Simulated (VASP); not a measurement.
Write the native input for VASP 6.6.1 that does the following.

| Property | Result |
| --- | --- |
| Task | single point |
| Functional | PBEsol |
| Potentials or basis | VASP PAW PBE potentials, release 64 (Co) |
| Cutoff | 600 eV |
| k mesh | 16 × 16 × 9 |
| Occupations | fermi-dirac, width 0.15 eV |
| Spin | collinear spin, ferromagnetic start |
| Starting moments | [2.5, 2.5] μB |
| Dipole correction | no |
| Further INCAR settings | ALGO = Normal; EDIFF = 1e-06; NBANDS = 20 |

The structure of Co lies in POSCAR:

```
Co
1.0
    2.3629967500      0.0000000000      0.0000000000
   -1.1814979000      2.0464149500      0.0000000000
    0.0000000000      0.0000000000      4.5022603878
Co
2
Direct
    0.6666666667      0.3333333333      0.2598610000
    0.3333333333      0.6666666667      0.7401390000
```

The input as run:

INCAR

```
SYSTEM = Co
  ALGO = Normal
  EDIFF = 1E-6
  ENCUT = 600
  GGA = PS
  GGA_COMPAT = .False.
  ISIF = 2
  ISMEAR = -1
  ISPIN = 2
  LASPH = .True.
  LCHARG = .False.
  LMAXMIX = 4
  LORBIT = 11
  LREAL = .False.
  LWAVE = .False.
  MAGMOM = 2.5 2.5
  NBANDS = 20
  NELM = 200
  PREC = Accurate
  SIGMA = 0.15
```

KPOINTS

```
k-points
0
Gamma
  16 16 9
  0 0 0
```

Potentials or basis: VASP PAW PBE potentials, release 64 (Co).

Command:

```console
$ cat potpaw_PBE.64/Co/POTCAR > POTCAR
$ mpirun -np 1 vasp_std > vasp.out
```

It gave:

```
Pressure                                              : -3.0 GPa
Largest force                                         : 0.226 eV/Å
Net moment                                            : 3.23 μB per cell
Site moments                                          : Co +1.62 μB
Valence electrons inside the program's atomic spheres : Co 8.31
```

Caveat: the stress differs along the axes, from -31 to 11 GPa; the PAW data sets were made with another functional, which shifts forces and pressure a little.

Run time: 3.7 min on 1 thread of Oxide Virtual Turin-like Processor, on a shared host, peak memory 0.25 GiB.
